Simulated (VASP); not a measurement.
Input of a VASP 6.6.1 run:

The input INCAR:

```
ALGO = Normal ; EDIFF = 1E-7
ENCUT = 520 ; GGA = CA
ISIF = 2 ; ISMEAR = -1
LASPH = True ; LCHARG = False
LREAL = False ; LWAVE = False
NBANDS = 22 ; NELM = 100
PREC = Accurate ; SIGMA = 0.1
```

Contents of KPOINTS:

```
k-points
0
Gamma
  6 6 9
```

POSCAR

```
Sr
1.0
    6.5762677183      0.0000000000      0.0000000000
   -3.2881338592      5.6952149062      0.0000000000
    0.0000000000      0.0000000000      3.9079738921
Sr
3
Direct
    0.0000000000      0.0000000000      0.0000000000
    0.3333333333      0.6666666667      0.5000000000
    0.6666666667      0.3333333333      0.5000000000
```

Potentials or basis: VASP PAW LDA potentials, release 64 (Sr_sv).

Run with:

```console
$ cat potpaw_LDA.64/Sr_sv/POTCAR > POTCAR
$ mpirun -np 1 vasp_std > vasp.out
```

Q: Predict the pressure.

A: 0.0 GPa.

Q: Predict the band gap on the k mesh.

A: Zero (bands 15 and 16 overlap by 0.33 eV).

The LDA single point behind this (3 atoms in its input) took 2.1 min on one MPI rank of Intel Xeon 6975P-C (Granite Rapids). The host was shared with other jobs.
